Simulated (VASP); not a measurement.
# C in VASP: single point with PBEsol+D4

Aim: the single point of C with PBEsol+D4.

Everything below comes from runs of VASP 6.6.1. Logs are shortened: lines on timing, memory, paths and dates and some standing lists are left out, and cuts for length are marked.

**1. The cell of the first run**

The cell holds a sheet with vacuum, 2 atoms: a = 2.457 Å, b = 2.457 Å, c = 23.800 Å, α = 90.00°, β = 90.00°, γ = 120.00°.

**2. Single point, PBEsol+D4**

File INCAR:

```
SYSTEM = C
PREC = Accurate
ENCUT = 520
EDIFF = 1E-6
ISMEAR = 0
SIGMA = 0.03
LREAL = .False.
LASPH = .True.
NELM = 120
ALGO = Normal
ISIF = 2
LWAVE = .False.
LCHARG = .True.
LDIPOL = .True.
IDIPOL = 3
DIPOL = 0.5 0.5 0.294
GGA = PS
IVDW = 13
LELF = .True.
LVHAR = .True.
LVACPOTAV = .True.
NBANDS = 11
GGA_COMPAT = .False.
NELMDL = -8
```

File KPOINTS:

```
Automatic mesh
0
Gamma
  18 18 1
  0 0 0
```

File POSCAR:

```
C
1.0
    2.4568680480      0.0000000000      0.0000000000
   -1.2284340240      2.1277101433      0.0000000000
    0.0000000000      0.0000000000     23.8000000000
C
2
Direct
    0.3333333333      0.6666666667      0.2941176471
    0.6666666667      0.3333333333      0.2941176471
```

Potentials or basis: VASP PAW PBE potentials, release 64 (C).

Command:

```console
cat potpaw_PBE.64/C/POTCAR > POTCAR
mpirun -np 1 vasp_std > vasp.out
```

OUTCAR:

```text
SYSTEM = C
   PREC = Accurate
   ENCUT = 520
   EDIFF = 1E-6
   ISMEAR = 0
   LREAL = .False.
   LASPH = .True.
   NELM = 120
   ISIF = 2
   GGA = PS
   IVDW = 13
   NELMDL = -8

 ion  position               nearest neighbor table
   1  0.333  0.667  0.294-   2 1.42   2 1.42   2 1.42
   2  0.667  0.333  0.294-   1 1.42   1 1.42   1 1.42

  LATTYP: Found a hexagonal cell.
 ALAT       =     2.4568680480
 C/A-ratio  =     9.6871299293

  Lattice vectors:

 A1 = (   2.4568680480,   0.0000000000,   0.0000000000)
 A2 = (  -1.2284340240,   2.1277101433,   0.0000000000)
 A3 = (   0.0000000000,   0.0000000000,  23.8000000000)

Analysis of symmetry for initial positions (statically):
=====================================================================
 Subroutine PRICEL returns:
 Original cell was already a primitive cell.

 Routine SETGRP: Setting up the symmetry group for a
 hexagonal supercell.

 Subroutine GETGRP returns: Found 24 space group operations
 (whereof 12 operations were pure point group operations)
 out of a pool of 24 trial point group operations.

The static configuration has the point symmetry C_6v.
 The point group associated with its full space group is D_6h.

Analysis of symmetry for dynamics (positions and initial velocities):
=====================================================================
 Subroutine PRICEL returns:
 Original cell was already a primitive cell.

 Routine SETGRP: Setting up the symmetry group for a
 hexagonal supercell.

 Subroutine GETGRP returns: Found 24 space group operations
 (whereof 12 operations were pure point group operations)
 out of a pool of 24 trial point group operations.

The dynamic configuration has the point symmetry C_6v.
 The point group associated with its full space group is D_6h.

 Subroutine INISYM returns: Found 24 space group operations
 (whereof 12 operations are pure point group operations),
 and found     1 'primitive' translations

----------------------------------------------------------------------------------------

                                     Primitive cell

  volume of cell :     124.4146

  direct lattice vectors                    reciprocal lattice vectors
     2.456868048  0.000000000  0.000000000     0.407022266  0.234994415  0.000000000
    -1.228434024  2.127710143  0.000000000     0.000000000  0.469988830  0.000000000
     0.000000000  0.000000000 23.800000000     0.000000000  0.000000000  0.042016807

  length of vectors
     2.456868048  2.456868048 23.800000000     0.469988830  0.469988830  0.042016807

  position of ions in fractional coordinates (direct lattice)
     0.333333333  0.666666667  0.294117647
     0.666666667  0.333333333  0.294117647

  ion indices of the primitive-cell ions
   primitive index   ion index
                 1           1
                 2           2

----------------------------------------------------------------------------------------

 KPOINTS: Automatic mesh

Automatic generation of k-mesh.
 Grid dimensions read from file:
 generate k-points for:   18   18    1

 Generating k-lattice:

  Cartesian coordinates                     Fractional coordinates (reciprocal lattice)
     0.022612348  0.013055245  0.000000000     0.055555556  0.000000000  0.000000000
     0.000000000  0.026110491  0.000000000     0.000000000  0.055555556  0.000000000
     0.000000000  0.000000000  0.042016807     0.000000000  0.000000000  1.000000000

  Length of vectors
     0.026110491  0.026110491  0.042016807

  Shift w.r.t. Gamma in fractional coordinates (k-lattice)
     0.000000000  0.000000000  0.000000000

 Subroutine IBZKPT returns following result:
 ===========================================

 Found     37 irreducible k-points:

 Following reciprocal coordinates:
            Coordinates               Weight
  0.000000  0.000000  0.000000      1.000000
  0.055556  0.000000  0.000000      6.000000
  0.111111  0.000000  0.000000      6.000000
  0.166667  0.000000  0.000000      6.000000
  0.222222 -0.000000  0.000000      6.000000
  0.277778  0.000000  0.000000      6.000000
[... 16 lines left out ...]
  0.333333  0.111111  0.000000     12.000000
  0.388889  0.111111  0.000000     12.000000
 [... further k-points ...]
   k-points           NKPTS =     37   k-points in BZ     NKDIM =     37   number of bands    NBANDS=     11
   number of dos      NEDOS =    301   number of ions     NIONS =      2
   total plane-waves  NPLWV =  58320
   dimension x,y,z NGX =    18 NGY =   18 NGZ =  180
   dimension x,y,z NGXF=    36 NGYF=   36 NGZF=  360
   ions per type =               2
   NGX,Y,Z   is equivalent  to a cutoff of  12.18, 12.18, 12.57 a.u.
   NGXF,Y,Z  is equivalent  to a cutoff of  24.36, 24.36, 25.15 a.u.
 SYSTEM =  C
   PREC   = accura    normal or accurate (medium, high low for compatibility)
   ISTART =      0    job   : 0-new  1-cont  2-samecut
   ICHARG =      2    charge: 1-file 2-atom 10-const
   ISPIN  =      1    spin polarized calculation?
   LNONCOLLINEAR =      F non collinear calculations
   LSORBIT =      F    spin-orbit coupling
   LASPH  =      T    aspherical Exc in radial PAW
   ENCUT  =  520.0 eV  38.22 Ry    6.18 a.u.   4.57  4.57 44.25*2*pi/ulx,y,z
   NELM   =    120;   NELMIN=  2; NELMDL= -8     # of ELM steps
   EDIFF  = 0.1E-05   stopping-criterion for ELM
   LREAL  =      F    real-space projection
   EDIFFG = 0.1E-04   stopping-criterion for IOM
   NSW    =      0    number of steps for IOM
   IBRION =     -1    ionic relax: 0-MD 1-quasi-New 2-CG
   NFREE  =      0    steps in history (QN), initial steepest desc. (CG)
   ISIF   =      2    stress and relaxation
   ISYM   =      2    0-nonsym 1-usesym 2-fastsym
   POTIM  = 0.5000    time-step for ionic-motion
   TEBEG  =    0.0;   TEEND  =   0.0 temperature during run
   PSTRESS=    0.0 pullay stress
   NELECT =       8.0000    total number of electrons
   NUPDOWN=      -1.0000    fix difference up-down
   EMIN   =  10.00;   EMAX   =-10.00  energy-range for DOS
   EFERMI =   0.00;   METHOD = LEGACY
   ISMEAR =     0;   SIGMA  =   0.03  broadening in eV -4-tet -1-fermi 0-gaus
   EFERMI_NEDOS =   21; number of points for ismear=-14 and -15
   IALGO  =     38    algorithm
   IMIX   =      4    mixing-type and parameters
     AMIX     =   0.40;   BMIX     =  1.00
     AMIX_MAG =   1.60;   BMIX_MAG =  1.00
  volume/ion in A,a.u.               =      62.21       419.80
  Fermi-wavevector in a.u.,A,eV,Ry     =   0.655865  1.239405  5.852666  0.430159
  Thomas-Fermi vector in A             =   1.726876
   LORBIT       =      0    0 simple, 1 ext, 2 COOP (PROOUT), +10 PAW based schemes
   GGA     = PS    functional components
   LHFCALC =     F    Hartree Fock is set to
   AEXX    =    0.0000 exact exchange contribution
   IVDW    =    13    specifies the selected vdW correction
   LEPSILON=     F    determine dielectric tensor
   LRPA    =     F    only Hartree local field effects (RPA)
 non-spin polarized calculation
 Gauss-broadening in eV      SIGMA  =   0.03
  energy-cutoff  :      520.00
  volume of cell :      124.41
 maximum number of plane-waves:      3401
   NGX =  9   NGY =  9   NGZ = 89

 dipolmoment           0.000000      0.000000     -0.000000 electrons x Angstroem

 number of electron       7.9999997 magnetization

 dipolmoment           0.000000      0.000000      0.000002 electrons x Angstroem

 Free energy of the ion-electron system (eV)
  ---------------------------------------------------
  ext. energy  EPLUGINS =         0.00000000
  ---------------------------------------------------
  free energy    TOTEN  =       -19.28181873 eV

  energy without entropy =      -19.28160977  energy(sigma->0) =      -19.28171425

 E-fermi :  -3.0271     XC(G=0):  -1.8297

 val. band max:       -3.0271371404   @ k =   0.3333   0.3333   0.0000
 cond. band min:      -3.0271371352   @ k =   0.3333   0.3333   0.0000
 fundamental gap:      0.0000000052
 Fermi energy:        -3.0271371378

 k-point     1 :       0.0000    0.0000    0.0000
  band No.  band energies     occupation
      1     -22.6006      2.00000
      2     -10.7510      2.00000
      3      -6.0290      2.00000
      4      -6.0290      2.00000
      5       0.3424      0.00000
      6       1.1180      0.00000
      7       1.3455      0.00000
      8       1.9500      0.00000
      9       2.2839      0.00000
     10       3.4053      0.00000
     11       3.8363      0.00000

 k-point     2 :       0.0556    0.0000    0.0000
  band No.  band energies     occupation
      1     -22.5271      2.00000
      2     -10.6629      2.00000
      3      -6.3278      2.00000
      4      -6.1886      2.00000
      5       0.4419      0.00000
      6       1.2193      0.00000
      7       1.4479      0.00000
      8       2.0517      0.00000
      9       2.3855      0.00000
     10       3.5063      0.00000
     11       3.9366      0.00000

 k-point     3 :       0.1111    0.0000    0.0000
  band No.  band energies     occupation
      1     -22.3071      2.00000
      2     -10.3993      2.00000
      3      -7.1490      2.00000
      4      -6.6121      2.00000
      5       0.7404      0.00000
      6       1.5229      0.00000
      7       1.7550      0.00000
      8       2.3567      0.00000
      9       2.6901      0.00000
     10       3.8092      0.00000
     11       4.2373      0.00000

 k-point     4 :       0.1667    0.0000    0.0000
  band No.  band energies     occupation
      1     -21.9415      2.00000
      2      -9.9636      2.00000
      3      -8.3294      2.00000
      4      -7.1808      2.00000
      5       1.2378      0.00000
      6       2.0280      0.00000
      7       2.2668      0.00000
      8       2.8645      0.00000
      9       3.1978      0.00000
     10       4.3126      0.00000
     11       4.7334      0.00000

 k-point     5 :       0.2222   -0.0000    0.0000
  band No.  band energies     occupation
      1     -21.4321      2.00000
      2      -9.7121      2.00000
      3      -9.3618      2.00000
      4      -7.7844      2.00000
      5       1.9333      0.00000
      6       2.7314      0.00000
      7       2.9833      0.00000
      8       3.5722      0.00000
      9       3.9073      0.00000
     10       4.9467      0.00000
     11       5.1467      0.00000
[... 211 lines left out ...]
 k-point    21 :       0.2222    0.1111    0.0000
  band No.  band energies     occupation
      1     -20.5673      2.00000
      2     -11.1707      2.00000
      3      -9.1789      2.00000
      4      -8.3538      2.00000
      5       3.1251      0.00000
      6       3.2015      0.00000
      7       3.9524      0.00000
      8       4.2119      0.00000
      9       4.7930      0.00000
     10       5.1259      0.00000
     11       6.1337      0.00000

 k-point    22 :       0.2778    0.1111    0.0000
  band No.  band energies     occupation
      1     -19.7845      2.00000
      2     -12.5672      2.00000
      3      -9.6926      2.00000
      4      -7.4700      2.00000
      5       1.7410      0.00000
      6       4.2098      0.00000
      7       5.0449      0.00000
      8       5.3370      0.00000
      9       5.9029      0.00000
     10       5.9642      0.00000
     11       6.2680      0.00000

 k-point    23 :       0.3333    0.1111    0.0000
  band No.  band energies     occupation
      1     -18.8763      2.00000
      2     -13.9541      2.00000
      3     -10.0651      2.00000
      4      -6.5032      2.00000
      5       0.3142      0.00000
      6       5.4596      0.00000
      7       5.8498      0.00000
      8       6.3280      0.00000
      9       6.6697      0.00000
     10       7.2074      0.00000
     11       7.5692      0.00000

 k-point    24 :       0.3889    0.1111    0.0000
  band No.  band energies     occupation
      1     -17.8697      2.00000
      2     -15.2619      2.00000
      3     -10.2910      2.00000
      4      -5.5906      2.00000
      5      -0.8928      0.00000
      6       5.7004      0.00000
      7       6.9598      0.00000
      8       7.7641      0.00000
      9       8.2035      0.00000
     10       8.6877      0.00000
     11       9.0828      0.00000

 [... further k-points ...]

------------------------ aborting loop because EDIFF is reached ----------------------------------------

  DFT-D4 for vdW energy calculation

  Edisp (eV):   -0.09775

  FORCE on cell =-STRESS in cart. coord.  units (eV):
  Direction    XX          YY          ZZ          XY          YZ          ZX
  --------------------------------------------------------------------------------------
  -------------------------------------------------------------------------------------
  Total       0.12327     0.12327    -0.01069     0.00000    -0.00000     0.00000
  in kB       1.58739     1.58739    -0.13760     0.00000    -0.00000     0.00000
  external pressure =        1.01 kB  Pullay stress =        0.00 kB

 VOLUME and BASIS-vectors are now :
 -----------------------------------------------------------------------------
  energy-cutoff  :      520.00
  volume of cell :      124.41
      direct lattice vectors                 reciprocal lattice vectors
     2.456868048  0.000000000  0.000000000     0.407022266  0.234994415  0.000000000
    -1.228434024  2.127710143  0.000000000     0.000000000  0.469988830  0.000000000
     0.000000000  0.000000000 23.800000000     0.000000000  0.000000000  0.042016807

 POSITION                                       TOTAL-FORCE (eV/Angst)
 -----------------------------------------------------------------------------------
     -0.00000      1.41847      7.00000        -0.000000      0.000000      0.000000
      1.22843      0.70924      7.00000         0.000000     -0.000000     -0.000000
 -----------------------------------------------------------------------------------
    total drift:                                0.000000      0.000000      0.000019

  FREE ENERGIE OF THE ION-ELECTRON SYSTEM (eV)
  ---------------------------------------------------
  free  energy   TOTEN  =       -19.3795653888 eV

  energy  without entropy=      -19.3793564297  energy(sigma->0) =      -19.37946091

 vacuum level on the upper side and lower side of the slab         1.272         1.272
```

Run time: 75 s. Hardware: 1 thread of Intel Xeon 8481C, shared host; peak memory 0.24 GiB.

What came out:

```
Free energy                : -19.3796 eV
Band gap on the k mesh     : zero (filled and empty bands touch)
Dispersion energy per atom : -0.049 eV
```

Levels at points of the mesh, in eV from the Fermi level:
| k point | band 1 | band 2 | band 3 | band 4 | band 5 | band 6 | band 7 | band 8 | band 9 |
| --- | --- | --- | --- | --- | --- | --- | --- | --- | --- |
| (0.00, 0.00, 0.00) | -19.57 | -7.72 | -3.00 | -3.00 | 3.37 | 4.15 | 4.37 | 4.98 | 5.31 |
| (0.50, 0.00, 0.00) | -14.25 | -13.31 | -6.43 | -2.39 | 1.66 | 7.45 | 11.26 | 11.40 | 12.12 |

Caveat: the PAW data sets were made with another functional, which shifts forces and pressure a little.
